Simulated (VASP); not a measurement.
Al, 13 atoms in the cell. The cell holds a slab with vacuum, 13 atoms: a = 4.048 Å, b = 4.958 Å, c = 27.862 Å, α = 90.00°, β = 90.00°, γ = 114.09°. 

- Program: VASP 6.6.1
- Task: single point
- Functional: PBE
- Potentials or basis: VASP PAW PBE potentials, release 64 (Al)
- Cutoff: 520 eV
- k mesh: 7 × 6 × 1
- Occupations: gaussian, width 0.1 eV
- Spin: no spin polarisation
- Dipole correction: yes
- Further INCAR settings: ALGO = Normal; EDIFF = 1e-06; NBANDS = 32; ISYM = 0

Potentials or basis: VASP PAW PBE potentials, release 64 (Al).

Launch:

```console
$ cat potpaw_PBE.64/Al/POTCAR > POTCAR
$ mpirun -np 1 vasp_std > vasp.out
```

Hardware: 1 thread of AMD EPYC 7R43 64-Core Processor (Zen 3) (shared host).

How long does it take, and how much memory?

Wall time 13 min on 1 thread of AMD EPYC 7R43 64-Core Processor (Zen 3), with other jobs on the host, peak memory 0.61 GiB. Counts: scf iterations 27, k points 22.
